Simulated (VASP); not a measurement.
# Ge (Im-3m) in VASP: notebook

Ge is run at these levels: PBE; tasks: single point.

Program: VASP 6.6.1. These are calculated values, not measurements. Logs are shortened: lines on timing, memory, paths and dates and some standing lists are left out, and cuts for length are marked.

## 1. The cell of the first run

The structure is cubic, space group Im-3m (No. 229). The conventional cell has a = 3.325 Å, b = 3.325 Å, c = 3.325 Å, α = 90.00°, β = 90.00°, γ = 90.00°. Within 3.8 Å of Ge (site symmetry m-3m) lie 14 Ge at 2.88 to 3.32 Å.

This isn't the form of Ge at room conditions, which is diamond.

## 2. Single point, PBE (18.38 Å³/atom)

INCAR reads:

```
SYSTEM = Ge
ALGO = Normal ; EDIFF = 1E-6
ENCUT = 520 ; GGA = PE
ISIF = 2 ; ISMEAR = -1
LASPH = .True. ; LCHARG = .False.
LREAL = .False. ; LWAVE = .False.
NBANDS = 13 ; NELM = 60
PREC = Accurate ; SIGMA = 0.03
```

KPOINTS reads:

```
k-points
0
Gamma
  20 20 20
  0 0 0
```

POSCAR reads:

```
Ge
1.0
   -1.6624284660      1.6624284660      1.6624284660
    1.6624284660     -1.6624284660      1.6624284660
    1.6624284660      1.6624284660     -1.6624284660
Ge
1
Direct
    0.0000000000      0.0000000000      0.0000000000
```

Potentials or basis: VASP PAW PBE potentials, release 64 (Ge_d).

The run is started by

```sh
cat potpaw_PBE.64/Ge_d/POTCAR > POTCAR
mpirun -np 1 vasp_std > vasp.out
```

OUTCAR:

```text
SYSTEM = Ge
   EDIFF = 1E-6
   ENCUT = 520
   GGA = PE
   ISIF = 2
   ISMEAR = -1
   LASPH = .True.
   LREAL = .False.
   NELM = 60
   PREC = Accurate

 ion  position               nearest neighbor table
   1  0.000  0.000  0.000-

  LATTYP: Found a body centered cubic cell.
 ALAT       =     3.3248569320

  Lattice vectors:

 A1 = (  -1.6624284660,   1.6624284660,   1.6624284660)
 A2 = (   1.6624284660,  -1.6624284660,   1.6624284660)
 A3 = (   1.6624284660,   1.6624284660,  -1.6624284660)

Analysis of symmetry for initial positions (statically):
=====================================================================
 Subroutine PRICEL returns:
 Original cell was already a primitive cell.

 Routine SETGRP: Setting up the symmetry group for a
 body centered cubic supercell.

 Subroutine GETGRP returns: Found 48 space group operations
 (whereof 48 operations were pure point group operations)
 out of a pool of 48 trial point group operations.

The static configuration has the point symmetry O_h .

Analysis of symmetry for dynamics (positions and initial velocities):
=====================================================================
 Subroutine PRICEL returns:
 Original cell was already a primitive cell.

 Routine SETGRP: Setting up the symmetry group for a
 body centered cubic supercell.

 Subroutine GETGRP returns: Found 48 space group operations
 (whereof 48 operations were pure point group operations)
 out of a pool of 48 trial point group operations.

The dynamic configuration has the point symmetry O_h .

 Subroutine INISYM returns: Found 48 space group operations
 (whereof 48 operations are pure point group operations),
 and found     1 'primitive' translations

----------------------------------------------------------------------------------------

                                     Primitive cell

  volume of cell :      18.3776

  direct lattice vectors                    reciprocal lattice vectors
    -1.662428466  1.662428466  1.662428466     0.000000000  0.300764821  0.300764821
     1.662428466 -1.662428466  1.662428466     0.300764821  0.000000000  0.300764821
     1.662428466  1.662428466 -1.662428466     0.300764821  0.300764821  0.000000000

  length of vectors
     2.879410567  2.879410567  2.879410567     0.425345689  0.425345689  0.425345689

  position of ions in fractional coordinates (direct lattice)
     0.000000000  0.000000000  0.000000000

  ion indices of the primitive-cell ions
   primitive index   ion index
                 1           1

----------------------------------------------------------------------------------------

 KPOINTS: k-points

Automatic generation of k-mesh.
 Grid dimensions read from file:
 generate k-points for:   20   20   20

 Generating k-lattice:

  Cartesian coordinates                     Fractional coordinates (reciprocal lattice)
     0.000000000  0.015038241  0.015038241     0.050000000  0.000000000  0.000000000
     0.015038241  0.000000000  0.015038241     0.000000000  0.050000000  0.000000000
     0.015038241  0.015038241  0.000000000     0.000000000  0.000000000  0.050000000

  Length of vectors
     0.021267284  0.021267284  0.021267284

  Shift w.r.t. Gamma in fractional coordinates (k-lattice)
     0.000000000  0.000000000  0.000000000

 Subroutine IBZKPT returns following result:
 ===========================================

 Found    256 irreducible k-points:

 Following reciprocal coordinates:
            Coordinates               Weight
  0.000000  0.000000  0.000000      1.000000
  0.050000  0.000000  0.000000     12.000000
  0.100000  0.000000  0.000000     12.000000
  0.150000  0.000000  0.000000     12.000000
  0.200000  0.000000  0.000000     12.000000
  0.250000  0.000000  0.000000     12.000000
[... 16 lines left out ...]
  0.200000  0.100000  0.000000     48.000000
  0.250000  0.100000 -0.000000     48.000000
 [... further k-points ...]
   k-points           NKPTS =    256   k-points in BZ     NKDIM =    256   number of bands    NBANDS=     13
   number of dos      NEDOS =    301   number of ions     NIONS =      1
   total plane-waves  NPLWV =  13824
   dimension x,y,z NGX =    24 NGY =   24 NGZ =   24
   dimension x,y,z NGXF=    48 NGYF=   48 NGZF=   48
   ions per type =               1
   NGX,Y,Z   is equivalent  to a cutoff of  13.86, 13.86, 13.86 a.u.
   NGXF,Y,Z  is equivalent  to a cutoff of  27.71, 27.71, 27.71 a.u.
 SYSTEM =  Ge
   PREC   = accura    normal or accurate (medium, high low for compatibility)
   ISTART =      0    job   : 0-new  1-cont  2-samecut
   ICHARG =      2    charge: 1-file 2-atom 10-const
   ISPIN  =      1    spin polarized calculation?
   LNONCOLLINEAR =      F non collinear calculations
   LSORBIT =      F    spin-orbit coupling
   LASPH  =      T    aspherical Exc in radial PAW
   ENCUT  =  520.0 eV  38.22 Ry    6.18 a.u.   5.35  5.35  5.35*2*pi/ulx,y,z
   NELM   =     60;   NELMIN=  2; NELMDL= -5     # of ELM steps
   EDIFF  = 0.1E-05   stopping-criterion for ELM
   LREAL  =      F    real-space projection
   EDIFFG = 0.1E-04   stopping-criterion for IOM
   NSW    =      0    number of steps for IOM
   IBRION =     -1    ionic relax: 0-MD 1-quasi-New 2-CG
   NFREE  =      0    steps in history (QN), initial steepest desc. (CG)
   ISIF   =      2    stress and relaxation
   ISYM   =      2    0-nonsym 1-usesym 2-fastsym
   POTIM  = 0.5000    time-step for ionic-motion
   TEBEG  =    0.0;   TEEND  =   0.0 temperature during run
   PSTRESS=    0.0 pullay stress
   NELECT =      14.0000    total number of electrons
   NUPDOWN=      -1.0000    fix difference up-down
   EMIN   =  10.00;   EMAX   =-10.00  energy-range for DOS
   EFERMI =   0.00;   METHOD = LEGACY
   ISMEAR =    -1;   SIGMA  =   0.03  broadening in eV -4-tet -1-fermi 0-gaus
   EFERMI_NEDOS =   21; number of points for ismear=-14 and -15
   IALGO  =     38    algorithm
   IMIX   =      4    mixing-type and parameters
     AMIX     =   0.40;   BMIX     =  1.00
     AMIX_MAG =   1.60;   BMIX_MAG =  1.00
  volume/ion in A,a.u.               =      18.38       124.02
  Fermi-wavevector in a.u.,A,eV,Ry     =   1.495161  2.825444 30.415900  2.235506
  Thomas-Fermi vector in A             =   2.607341
   LORBIT       =      0    0 simple, 1 ext, 2 COOP (PROOUT), +10 PAW based schemes
   GGA     = PE    functional components
   LHFCALC =     F    Hartree Fock is set to
   AEXX    =    0.0000 exact exchange contribution
   IVDW    =     0    specifies the selected vdW correction
   LEPSILON=     F    determine dielectric tensor
   LRPA    =     F    only Hartree local field effects (RPA)
 non-spin polarized calculation
  energy-cutoff  :      520.00
  volume of cell :       18.38
 maximum number of plane-waves:       531
 NGX is ok and might be reduce to    24
   NGX = 11   NGY = 11   NGZ = 11

 number of electron      14.0000012 magnetization

 Free energy of the ion-electron system (eV)
  ---------------------------------------------------
  ext. energy  EPLUGINS =         0.00000000
  ---------------------------------------------------
  free energy    TOTEN  =        -4.17314016 eV

  energy without entropy =       -4.17198861  energy(sigma->0) =       -4.17256439

 E-fermi :   7.0789     XC(G=0): -11.4353

 val. band max:        7.0787118896   @ k =   0.2000   0.2000   0.0000
 cond. band min:       7.0811561405   @ k =  -0.4000   0.4500   0.3000
 fundamental gap:      0.0024442509
 Fermi energy:         7.0789402978

 k-point     1 :       0.0000    0.0000    0.0000
  band No.  band energies     occupation
      1     -17.7041      2.00000
      2     -17.7041      2.00000
      3     -17.7041      2.00000
      4     -17.6111      2.00000
      5     -17.6111      2.00000
      6      -6.3123      2.00000
      7      16.5073      0.00000
      8      16.5073      0.00000
      9      16.5073      0.00000
     10      22.2196      0.00000
     11      22.2196      0.00000
     12      22.2196      0.00000
     13      24.1755      0.00000

 k-point     2 :       0.0500    0.0000    0.0000
  band No.  band energies     occupation
      1     -17.7048      2.00000
      2     -17.7030      2.00000
      3     -17.7004      2.00000
      4     -17.6120      2.00000
      5     -17.6112      2.00000
      6      -6.2448      2.00000
      7      15.9449      0.00000
      8      16.2323      0.00000
      9      16.4367      0.00000
     10      21.6579      0.00000
     11      21.7547      0.00000
     12      22.6191      0.00000
     13      23.4257      0.00000

 k-point     3 :       0.1000    0.0000    0.0000
  band No.  band energies     occupation
      1     -17.7072      2.00000
      2     -17.7000      2.00000
      3     -17.6900      2.00000
      4     -17.6145      2.00000
      5     -17.6114      2.00000
      6      -6.0424      2.00000
      7      14.5447      0.00000
      8      15.5749      0.00000
      9      16.2305      0.00000
     10      20.7100      0.00000
     11      20.7322      0.00000
     12      23.0342      0.00000
     13      23.5666      0.00000
[... 305 lines left out ...]
 k-point    23 :       0.2000    0.1000    0.0000
  band No.  band energies     occupation
      1     -17.7159      2.00000
      2     -17.6912      2.00000
      3     -17.6272      2.00000
      4     -17.6243      2.00000
      5     -17.6129      2.00000
      6      -4.4254      2.00000
      7       8.9825      0.00000
      8      11.8904      0.00000
      9      14.2387      0.00000
     10      18.7804      0.00000
     11      20.0352      0.00000
     12      22.5889      0.00000
     13      26.3851      0.00000

 k-point    24 :       0.2500    0.1000   -0.0000
  band No.  band energies     occupation
      1     -17.7205      2.00000
      2     -17.6890      2.00000
      3     -17.6256      2.00000
      4     -17.6150      2.00000
      5     -17.6048      2.00000
      6      -3.6894      2.00000
      7       7.2109      0.02429
      8      11.2207      0.00000
      9      13.7870      0.00000
     10      18.2841      0.00000
     11      19.9034      0.00000
     12      22.8199      0.00000
     13      27.4338      0.00000

 [... further k-points ...]

------------------------ aborting loop because EDIFF is reached ----------------------------------------

  FORCE on cell =-STRESS in cart. coord.  units (eV):
  Direction    XX          YY          ZZ          XY          YZ          ZX
  --------------------------------------------------------------------------------------
  -------------------------------------------------------------------------------------
  Total        0.3307979      0.3307979      0.3307979      0.0000000      0.0000000      0.0000000
  in kB       28.8392849     28.8392849     28.8392849      0.0000000      0.0000000      0.0000000
  external PRESSURE =      28.8392849 kB  Pullay stress =       0.0000000 kB

 VOLUME and BASIS-vectors are now :
 -----------------------------------------------------------------------------
  energy-cutoff  :      520.00
  volume of cell :       18.38
      direct lattice vectors                 reciprocal lattice vectors
    -1.662428466  1.662428466  1.662428466     0.000000000  0.300764821  0.300764821
     1.662428466 -1.662428466  1.662428466     0.300764821  0.000000000  0.300764821
     1.662428466  1.662428466 -1.662428466     0.300764821  0.300764821  0.000000000

 POSITION                                       TOTAL-FORCE (eV/Angst)
 -----------------------------------------------------------------------------------
      0.00000      0.00000      0.00000         0.000000      0.000000      0.000000
 -----------------------------------------------------------------------------------
    total drift:                                0.000000      0.000000     -0.000000

  FREE ENERGIE OF THE ION-ELECTRON SYSTEM (eV)
  ---------------------------------------------------
  free  energy   TOTEN  =        -4.1731401647 eV

  energy  without entropy=       -4.1719886083  energy(sigma->0) =       -4.17256439
```

It took 25 s on 1 thread of Intel Xeon Platinum 8488C (Sapphire Rapids), shared host; peak memory 0.18 GiB.

Results:

* Free energy: -4.1731 eV
* Pressure: 2.9 GPa
* Band gap on the k mesh: zero (bands 7 and 8 overlap by 12.54 eV)

Levels at points of the mesh, in eV from the Fermi level:
```
           k point  band 5  band 6  band 7  band 8  band 9  band 10
(0.00, 0.00, 0.00)  -24.69  -13.39    9.43    9.43    9.43    15.14
(0.50, 0.00, 0.00)  -24.63   -7.51   -5.48    4.48    6.86     9.65
(0.50, 0.50, 0.50)  -24.65   -2.45   -0.50   -0.50   -0.50     4.35
```

(Part 1 of 2 ends here.)
